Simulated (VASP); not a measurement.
# LiBe16 (a cell with a defect) in VASP: notebook

The runs below take LiBe16 (a cell with a defect) through single point, with PBE.

Everything below comes from runs of VASP 6.6.1. Logs are shortened: lines on timing, memory, paths and dates and some standing lists are left out, and cuts for length are marked.

**1. The cell of the first run**

The cell holds a defect, 17 atoms: a = 4.580 Å, b = 3.966 Å, c = 7.177 Å, α = 90.00°, β = 90.00°, γ = 90.00°.

**2. Single point, PBE**

Contents of INCAR:

```
PREC = Accurate ; ENCUT = 520
EDIFF = 1E-7 ; ISMEAR = 0
SIGMA = 0.1 ; LREAL = Auto
LASPH = True ; NELM = 100
ALGO = Normal ; ISIF = 2
LWAVE = False ; LCHARG = False
GGA = PE ; NBANDS = 32
```

Contents of KPOINTS:

```
regular mesh
0
Gamma
  4 4 3
```

Contents of POSCAR:

```
LiBe16
1.0
   -2.2900000000     -3.9663960000      0.0000000000
    3.4350000000     -1.9831980000      0.0000000000
    0.0000000000      0.0000000000      7.1768600000
Be Li
16 1
Direct
    0.7528385355      0.5231112799      0.0114832949
    0.4988233550      0.3335113488      0.2522714669
    0.7329507604      0.3588996336      0.5125071410
    0.4927823133      0.3631075684      0.7642021720
    0.5042880871      0.0185507189      0.0053311615
    0.2536495776      0.8543198057      0.2554696622
    0.5450424217     -0.0485030144      0.4936030520
    0.2583532531      0.8487915428      0.7695188425
    0.2543494692      0.5250364729      0.0117802214
    0.0068346462      0.3816754992      0.2604658583
    0.3268354120      0.5577790665      0.4985638566
   -0.0042995054      0.4144667053      0.7697285442
    0.0072619392      0.0311024282      0.0096341576
    0.7558090330      0.8661440133      0.2442034539
   -0.0502778808     -0.2495590530      0.5040229292
    0.7608387732      0.9185437527      0.7544713148
    0.1528039285      0.1481310033      0.5335804238
```

Potentials or basis: VASP PAW PBE potentials, release 64 (Be, Li_sv).

The run is started by

```sh
$ cat potpaw_PBE.64/Be/POTCAR potpaw_PBE.64/Li_sv/POTCAR > POTCAR
$ mpirun -np 1 vasp_std > vasp.out
```

OUTCAR:

```text
PREC = Accurate
   ENCUT = 520
   EDIFF = 1E-7
   ISMEAR = 0
   LREAL = Auto
   LASPH = True
   NELM = 100
   ISIF = 2
   GGA = PE

 ion  position               nearest neighbor table
   1  0.753  0.523  0.011-  12 2.11  14 2.15  10 2.20   2 2.21   4 2.23   5 2.27  13 2.27   9 2.28
                             9 2.30   5 2.30  13 2.33
   2  0.499  0.334  0.252-  11 2.13   3 2.16   5 2.17   9 2.19  14 2.20   6 2.21   1 2.21  10 2.26
                             7 2.31  10 2.34   6 2.35
   3  0.733  0.359  0.513-   7 1.84  15 1.84  11 2.02  17 2.10   4 2.11   2 2.16  10 2.20  12 2.21

   4  0.493  0.363  0.764-   3 2.11  16 2.15   9 2.18  11 2.19   5 2.21   8 2.21   1 2.23  12 2.29
                             8 2.31  12 2.31  17 2.43
   5  0.504  0.019  0.005-   8 2.14  14 2.15   2 2.17  16 2.19   4 2.21   6 2.23   9 2.27   1 2.27
                            13 2.28   1 2.30  13 2.30   9 2.31
   6  0.254  0.854  0.255-  11 2.13   9 2.18  10 2.19   7 2.20   2 2.21  13 2.21   5 2.23  14 2.28
                            15 2.30  14 2.30   2 2.35  17 2.36  10 2.38
   7  0.545  0.951  0.494-   3 1.84  11 1.85  17 1.98  15 2.02  14 2.06  16 2.12   6 2.20   2 2.31

   8  0.258  0.849  0.770-  12 2.10  17 2.12   5 2.14   9 2.16  13 2.19   4 2.21  11 2.28  16 2.30
                             4 2.31  16 2.32
   9  0.254  0.525  0.012-  12 2.15   8 2.16   4 2.18   6 2.18  10 2.19   2 2.19  13 2.26   5 2.27
                             1 2.28   1 2.30  13 2.30   5 2.31
  10  0.007  0.382  0.260-   6 2.19   9 2.19   3 2.20   1 2.20  14 2.24   2 2.26  17 2.27  13 2.27
                            15 2.29   2 2.34  14 2.35  11 2.36   6 2.38
  11  0.327  0.558  0.499-  17 1.83   7 1.85  15 1.89   3 2.02   2 2.13   6 2.13   4 2.19   8 2.28
                            10 2.36  17 2.49
  12  0.996  0.414  0.770-   8 2.10   1 2.11  17 2.12   9 2.15   3 2.21  16 2.24  16 2.27   4 2.29
                            13 2.30   4 2.31  15 2.34
  13  0.007  0.031  0.010-  14 2.14   8 2.19  16 2.20   6 2.21   9 2.26   1 2.27  10 2.27   5 2.28
                            12 2.30   9 2.30   5 2.30   1 2.33
  14  0.756  0.866  0.244-   7 2.06  15 2.12  13 2.14   5 2.15   1 2.15   2 2.20  10 2.24   6 2.28
                             6 2.30  10 2.35
  15  0.950  0.750  0.504-  17 1.84   3 1.84  11 1.89   7 2.02  16 2.10  14 2.12  10 2.29   6 2.30
                            12 2.34
  16  0.761  0.919  0.754-  15 2.10   7 2.12   4 2.15   5 2.19  13 2.20  12 2.24  12 2.27   8 2.30
                             8 2.32
  17  0.153  0.148  0.534-  11 1.83  15 1.84   7 1.98   3 2.10  12 2.12   8 2.12  10 2.27   6 2.36
                             4 2.43  11 2.49

  LATTYP: Found a simple orthorhombic cell.
 ALAT       =     3.9663962620
 B/A-ratio  =     1.1547004875
 C/A-ratio  =     1.8094157835

  Lattice vectors:

 A1 = (  -3.4350000000,   1.9831980000,   0.0000000000)
 A2 = (  -2.2900000000,  -3.9663960000,   0.0000000000)
 A3 = (   0.0000000000,   0.0000000000,   7.1768600000)

Analysis of symmetry for initial positions (statically):
=====================================================================
 Subroutine PRICEL returns:
 Original cell was already a primitive cell.

 Routine SETGRP: Setting up the symmetry group for a
 simple orthorhombic supercell.

 Subroutine GETGRP returns: Found  1 space group operations
 (whereof  1 operations were pure point group operations)
 out of a pool of  8 trial point group operations.

The static configuration has the point symmetry C_1 .

Analysis of symmetry for dynamics (positions and initial velocities):
=====================================================================
 Subroutine PRICEL returns:
 Original cell was already a primitive cell.

 Routine SETGRP: Setting up the symmetry group for a
 simple orthorhombic supercell.

 Subroutine GETGRP returns: Found  1 space group operations
 (whereof  1 operations were pure point group operations)
 out of a pool of  8 trial point group operations.

The dynamic configuration has the point symmetry C_1 .

 Subroutine INISYM returns: Found  1 space group operations
 (whereof  1 operations are pure point group operations),
 and found     1 'primitive' translations

----------------------------------------------------------------------------------------

                                     Primitive cell

  volume of cell :     130.3755

  direct lattice vectors                    reciprocal lattice vectors
    -2.290000000 -3.966396000  0.000000000    -0.109170306 -0.189088533  0.000000000
     3.435000000 -1.983198000  0.000000000     0.218340611 -0.126059022  0.000000000
     0.000000000  0.000000000  7.176860000     0.000000000  0.000000000  0.139336702

  length of vectors
     4.579999697  3.966396262  7.176860000     0.218340626  0.252118027  0.139336702

[... 53 lines left out ...]

  Length of vectors
     0.054585156  0.063029507  0.046445567

  Shift w.r.t. Gamma in fractional coordinates (k-lattice)
     0.000000000  0.000000000  0.000000000

 Subroutine IBZKPT returns following result:
 ===========================================

 Found     26 irreducible k-points:

 Following reciprocal coordinates:
            Coordinates               Weight
  0.000000  0.000000  0.000000      1.000000
  0.250000  0.000000  0.000000      2.000000
  0.500000  0.000000  0.000000      1.000000
  0.000000  0.250000  0.000000      2.000000
  0.250000  0.250000  0.000000      2.000000
 -0.250000  0.250000  0.000000      2.000000
[... 16 lines left out ...]
  0.000000  0.500000  0.333333      2.000000
  0.250000  0.500000  0.333333      2.000000
 [... further k-points ...]
   k-points           NKPTS =     26   k-points in BZ     NKDIM =     26   number of bands    NBANDS=     32
   number of dos      NEDOS =    301   number of ions     NIONS =     17
   total plane-waves  NPLWV =  58320
   dimension x,y,z NGX =    36 NGY =   30 NGZ =   54
   dimension x,y,z NGXF=    72 NGYF=   60 NGZF=  108
   ions per type =              16   1
   NGX,Y,Z   is equivalent  to a cutoff of  13.07, 12.57, 12.51 a.u.
   NGXF,Y,Z  is equivalent  to a cutoff of  26.13, 25.15, 25.02 a.u.
 SYSTEM =  unknown system
   PREC   = accura    normal or accurate (medium, high low for compatibility)
   ISTART =      0    job   : 0-new  1-cont  2-samecut
   ICHARG =      2    charge: 1-file 2-atom 10-const
   ISPIN  =      1    spin polarized calculation?
   LNONCOLLINEAR =      F non collinear calculations
   LSORBIT =      F    spin-orbit coupling
   LASPH  =      T    aspherical Exc in radial PAW
   ENCUT  =  520.0 eV  38.22 Ry    6.18 a.u.   8.52  7.37 13.34*2*pi/ulx,y,z
   NELM   =    100;   NELMIN=  2; NELMDL= -5     # of ELM steps
   EDIFF  = 0.1E-06   stopping-criterion for ELM
   LREAL  =      T    real-space projection
   EDIFFG = 0.1E-05   stopping-criterion for IOM
   NSW    =      0    number of steps for IOM
   IBRION =     -1    ionic relax: 0-MD 1-quasi-New 2-CG
   NFREE  =      0    steps in history (QN), initial steepest desc. (CG)
   ISIF   =      2    stress and relaxation
   ISYM   =      2    0-nonsym 1-usesym 2-fastsym
   POTIM  = 0.5000    time-step for ionic-motion
   TEBEG  =    0.0;   TEEND  =   0.0 temperature during run
   PSTRESS=    0.0 pullay stress
   NELECT =      35.0000    total number of electrons
   NUPDOWN=      -1.0000    fix difference up-down
   EMIN   =  10.00;   EMAX   =-10.00  energy-range for DOS
   EFERMI =   0.00;   METHOD = LEGACY
   ISMEAR =     0;   SIGMA  =   0.10  broadening in eV -4-tet -1-fermi 0-gaus
   EFERMI_NEDOS =   21; number of points for ismear=-14 and -15
   IALGO  =     38    algorithm
   IMIX   =      4    mixing-type and parameters
     AMIX     =   0.40;   BMIX     =  1.00
     AMIX_MAG =   1.60;   BMIX_MAG =  1.00
  volume/ion in A,a.u.               =       7.67        51.75
  Fermi-wavevector in a.u.,A,eV,Ry     =   1.056085  1.995711 15.174786  1.115315
  Thomas-Fermi vector in A             =   2.191307
   LORBIT       =      0    0 simple, 1 ext, 2 COOP (PROOUT), +10 PAW based schemes
   GGA     = PE    functional components
   LHFCALC =     F    Hartree Fock is set to
   AEXX    =    0.0000 exact exchange contribution
   IVDW    =     0    specifies the selected vdW correction
   LEPSILON=     F    determine dielectric tensor
   LRPA    =     F    only Hartree local field effects (RPA)
 non-spin polarized calculation
 Gauss-broadening in eV      SIGMA  =   0.10
  energy-cutoff  :      520.00
  volume of cell :      130.38
 maximum number of plane-waves:      3529
 NGX is ok and might be reduce to    36

 number of electron      35.0000002 magnetization

 Free energy of the ion-electron system (eV)
  ---------------------------------------------------
  ext. energy  EPLUGINS =         0.00000000
  ---------------------------------------------------
  free energy    TOTEN  =       -57.35567723 eV

  energy without entropy =      -57.33974694  energy(sigma->0) =      -57.34771209

 E-fermi :   7.2762     XC(G=0): -10.6565

 val. band max:        7.2496102151   @ k =   0.5000   0.0000   0.3333
 cond. band min:       7.2900164303   @ k =   0.0000   0.0000   0.0000
 fundamental gap:      0.0404062152
 Fermi energy:         7.2762285768

 k-point     1 :       0.0000    0.0000    0.0000
  band No.  band energies     occupation
      1     -38.9394      2.00000
      2      -4.0575      2.00000
      3      -2.1158      2.00000
      4      -1.8712      2.00000
      5       1.0133      2.00000
      6       1.1162      2.00000
[... 757 lines left out ...]
     28      13.2300      0.00000
     29      13.4300      0.00000

 [... further k-points ...]

 [bands above 29 left out]

------------------------ aborting loop because EDIFF is reached ----------------------------------------

  FORCE on cell =-STRESS in cart. coord.  units (eV):
  Direction    XX          YY          ZZ          XY          YZ          ZX
  --------------------------------------------------------------------------------------
  -------------------------------------------------------------------------------------
  Total       10.4619064     14.3965462      3.7851217     -4.3858962     -0.0452576      1.6536490
  in kB      128.5657802    176.9183471     46.5151483    -53.8980315     -0.5561678     20.3215992
  external PRESSURE =     117.3330919 kB  Pullay stress =       0.0000000 kB

 VOLUME and BASIS-vectors are now :
 -----------------------------------------------------------------------------
  energy-cutoff  :      520.00
  volume of cell :      130.38
      direct lattice vectors                 reciprocal lattice vectors
    -2.290000000 -3.966396000  0.000000000    -0.109170306 -0.189088533  0.000000000
     3.435000000 -1.983198000  0.000000000     0.218340611 -0.126059022  0.000000000
     0.000000000  0.000000000  7.176860000     0.000000000  0.000000000  0.139336702

 POSITION                                       TOTAL-FORCE (eV/Angst)
 -----------------------------------------------------------------------------------
      0.07289     -4.02349      0.08241         0.053681     -0.041452     -0.074181
      0.00331     -2.63995      1.81052         0.012037     -0.022326      0.064553
     -0.44564     -3.61894      3.67819         0.029775      0.039318      0.110770
      0.11880     -2.67468      5.48457        -0.182258      0.272702      0.067135
     -1.09110     -2.03700      0.03826        -0.006620     -0.087116      0.067376
      2.35373     -2.70036      1.83347        -0.031510     -0.011589     -0.009695
[... 9 lines left out ...]
      1.41288     -4.83944      5.41474        -0.198811      0.044727      0.046419
      0.15891     -0.89985      3.82943         0.195688      0.288744     -0.355308
 -----------------------------------------------------------------------------------
    total drift:                               -0.003156      0.002822     -0.000024

  FREE ENERGIE OF THE ION-ELECTRON SYSTEM (eV)
  ---------------------------------------------------
  free  energy   TOTEN  =       -57.3556772349 eV

  energy  without entropy=      -57.3397469382  energy(sigma->0) =      -57.34771209
```

It took 98 s on 1 thread of Intel Xeon 6975P-C (Granite Rapids), shared host; peak memory 0.25 GiB.

What came out:

| Quantity | Value |
| --- | --- |
| Free energy | -57.3557 eV |
| Largest force | 0.498 eV/Å |
| Band gap on the k mesh | zero (an odd number of electrons rules out a gap without spin polarisation) |

Forces on the atoms (eV/Å):
```
Be   0.054 -0.041 -0.074
Be   0.012 -0.022  0.065
Be   0.030  0.039  0.111
Be  -0.182  0.273  0.067
Be  -0.007 -0.087  0.067
Be  -0.032 -0.012 -0.010
Be   0.153 -0.072  0.120
Be  -0.005 -0.086 -0.121
Be   0.070 -0.081  0.017
Be   0.127 -0.025 -0.067
Be  -0.038 -0.118  0.191
Be  -0.087 -0.065 -0.068
Be   0.059 -0.119 -0.057
Be   0.075 -0.063  0.098
Be  -0.226  0.147 -0.029
Be  -0.199  0.045  0.046
Li   0.196  0.289 -0.355
```

Caveat: the k points lie up to 0.40 Å⁻¹ apart, too coarse for converged energies and pressures of a metal; the cutoff is under 1.25 times the usual one of these potentials, so pressure, stress and relaxed cells hold a basis-set (Pulay) error.

**3. Single point, PBE**

Contents of INCAR:

```
  PREC = Accurate
  ENCUT = 520
  EDIFF = 1E-7
  ISMEAR = 0
  SIGMA = 0.1
  LREAL = Auto
  LASPH = True
  NELM = 100
  ALGO = Normal
  ISIF = 2
  LWAVE = False
  LCHARG = False
  GGA = PE
  NBANDS = 32
```

KPOINTS is that of step 2.

Contents of POSCAR:

```
LiBe16
1.0
   -2.2900000000     -3.9663960000      0.0000000000
    3.4350000000     -1.9831980000      0.0000000000
    0.0000000000      0.0000000000      7.1768600000
Be Li
16 1
Direct
    0.7519489324      0.5113502344      0.0161842366
    0.5053139639      0.3305528318      0.2537417478
    0.7426271556      0.3634879727      0.5188804017
    0.5026775259      0.3946382924      0.7692885189
    0.5006731454      0.0115197971      0.0031732540
    0.2516482214      0.8539800370      0.2550764540
    0.5487782587     -0.0533274491      0.4797982683
    0.2465352070      0.8362668483      0.7774600591
    0.2512934259      0.5140922694      0.0153105954
    0.0067262205      0.3629840015      0.2662002603
    0.3152202838      0.5604475837      0.4934658054
   -0.0142446018      0.4158040355      0.7765765251
    0.0006909388      0.0195893013      0.0102707869
    0.7508562095      0.8440412576      0.2380669262
   -0.0495934584     -0.2130395982      0.4979236045
    0.7518697547      0.9367475221      0.7465742679
    0.1869447388      0.1531340471      0.5645832579
```

Potentials or basis: VASP PAW PBE potentials, release 64 (Be, Li_sv).

The run is started by

```sh
$ cat potpaw_PBE.64/Be/POTCAR potpaw_PBE.64/Li_sv/POTCAR > POTCAR
$ mpirun -np 1 vasp_std > vasp.out
```

Wall time 1.7 min (1 thread of Intel Xeon 6975P-C (Granite Rapids), shared host); peak memory 0.26 GiB.

It converged, with:

```yaml
Free_energy: -56.9241 eV
Largest_force: 0.762 eV/Å
Band_gap_on_the_k_mesh: zero (an odd number of electrons rules out a gap without spin polarisation)
```

Forces on the atoms (eV/Å):
```
Be   0.022 -0.021 -0.093
Be   0.014  0.011  0.111
Be   0.058  0.077  0.143
Be  -0.296  0.511  0.147
Be   0.014 -0.119  0.102
Be  -0.006  0.008 -0.014
Be   0.345 -0.163  0.009
Be   0.018 -0.229 -0.102
Be   0.135 -0.085  0.095
Be   0.130 -0.034  0.044
Be  -0.005 -0.362  0.331
Be  -0.077 -0.127  0.028
Be   0.058 -0.121 -0.056
Be   0.109 -0.075 -0.039
Be  -0.492  0.288 -0.120
Be  -0.306  0.071  0.016
Li   0.278  0.370 -0.605
```

Levels at points of the mesh, in eV from the Fermi level:
| k point | band 13 | band 14 | band 15 | band 16 | band 17 | band 18 | band 19 | band 20 | band 21 | band 22 |
| --- | --- | --- | --- | --- | --- | --- | --- | --- | --- | --- |
| (0.00, 0.00, 0.00) | -3.74 | -3.15 | -2.90 | -1.29 | -0.21 | 0.17 | 0.41 | 0.66 | 1.21 | 1.74 |
| (0.50, 0.00, 0.00) | -2.44 | -2.26 | -1.99 | -1.52 | -1.04 | -0.44 | -0.09 | 0.19 | 0.54 | 0.70 |
| (0.00, 0.50, 0.00) | -3.71 | -3.56 | -3.24 | -2.68 | -2.10 | -0.21 | 0.62 | 1.14 | 1.23 | 1.38 |
| (0.50, 0.50, 0.00) | -5.10 | -1.21 | -1.07 | -0.96 | 0.02 | 0.39 | 0.61 | 0.70 | 1.37 | 2.81 |

Caveat: the k points lie up to 0.40 Å⁻¹ apart, too coarse for converged energies and pressures of a metal; the cutoff is under 1.25 times the usual one of these potentials, so pressure, stress and relaxed cells hold a basis-set (Pulay) error.

**4. Single point, PBE**

Contents of INCAR:

```
PREC = Accurate
ENCUT = 520
EDIFF = 1E-6
ISMEAR = 0
SIGMA = 0.1
LREAL = Auto
LASPH = True
NELM = 80
ALGO = Normal
ISIF = 2
LWAVE = False
LCHARG = False
GGA = PE
NBANDS = 32
```

Contents of KPOINTS:

```
Automatic mesh
0
Gamma
  4 4 3
```

Contents of POSCAR:

```
LiBe16
1.0
   -2.2900000000     -3.9663960000      0.0000000000
    3.4350000000     -1.9831980000      0.0000000000
    0.0000000000      0.0000000000      7.1768600000
Be Li
16 1
Direct
    0.7524487888      0.5062016671      0.0204171462
    0.5077715906      0.3309088624      0.2554771864
    0.7506424036      0.3660148775      0.5224733379
    0.5160013648      0.4277193960      0.7723579671
    0.4994382599      0.0051629156      0.0009417768
    0.2517933847      0.8497723001      0.2539044931
    0.5458962028     -0.0695702170      0.4733416842
    0.2343720776      0.8208003079      0.7829986930
    0.2500483366      0.5045312055      0.0168685191
    0.0050043936      0.3490224341      0.2682373629
    0.2918589690      0.5531872021      0.4892568616
   -0.0204302189      0.4097676270      0.7814835457
   -0.0042493614      0.0131452583      0.0108514030
    0.7484544848      0.8346101223      0.2364932575
   -0.0454652901     -0.1691917072      0.4919966392
    0.7446746058      0.9533519206      0.7417849867
    0.2227879811      0.1539940253      0.5954280841
```

The run is started by

```sh
$ cat potpaw_PBE.64/Be/POTCAR potpaw_PBE.64/Li_sv/POTCAR > POTCAR
$ mpirun -np 1 vasp_std > vasp.out
```

It took 1.8 min on 1 thread of Intel Xeon 6975P-C (Granite Rapids), shared host; peak memory 0.26 GiB.

Results (log left out):

```
Free energy            : -56.4524 eV
Largest force          : 0.502 eV/Å
Band gap on the k mesh : zero (an odd number of electrons rules out a gap without spin polarisation)
```

Forces on the atoms (eV/Å):
```
Be  -0.030  0.010 -0.058
Be   0.034  0.029  0.142
Be   0.107  0.015  0.124
Be  -0.264  0.353  0.207
Be   0.013 -0.125  0.044
Be  -0.011  0.015 -0.068
Be   0.392 -0.077 -0.076
Be  -0.091 -0.114 -0.004
Be   0.130 -0.060  0.116
Be   0.070  0.011  0.104
Be   0.036 -0.268  0.321
Be  -0.038 -0.030  0.152
Be   0.028 -0.057 -0.033
Be   0.061 -0.065 -0.211
Be  -0.270  0.110 -0.214
Be  -0.243  0.086 -0.080
Li   0.074  0.168 -0.468
```

Levels at points of the mesh, in eV from the Fermi level:
| k point | band 14 | band 15 | band 16 | band 17 | band 18 | band 19 | band 20 | band 21 |
| --- | --- | --- | --- | --- | --- | --- | --- | --- |
| (0.00, 0.00, 0.00) | -2.90 | -2.61 | -1.26 | -0.44 | 0.02 | 0.26 | 0.69 | 0.98 |
| (0.50, 0.00, 0.00) | -2.21 | -1.80 | -1.47 | -0.99 | -0.45 | -0.11 | 0.12 | 0.34 |
| (0.00, 0.50, 0.00) | -3.57 | -3.44 | -2.69 | -1.95 | 0.00 | 0.60 | 1.07 | 1.28 |
| (0.50, 0.50, 0.00) | -1.23 | -1.11 | -1.02 | 0.21 | 0.50 | 0.65 | 0.78 | 1.38 |

Caveat: the k points lie up to 0.40 Å⁻¹ apart, too coarse for converged energies and pressures of a metal; the cutoff is under 1.25 times the usual one of these potentials, so pressure, stress and relaxed cells hold a basis-set (Pulay) error.

(Continued in part 2 of 2.)

The gap in the log of VASP goes by the Fermi energy; the results here count the filled bands.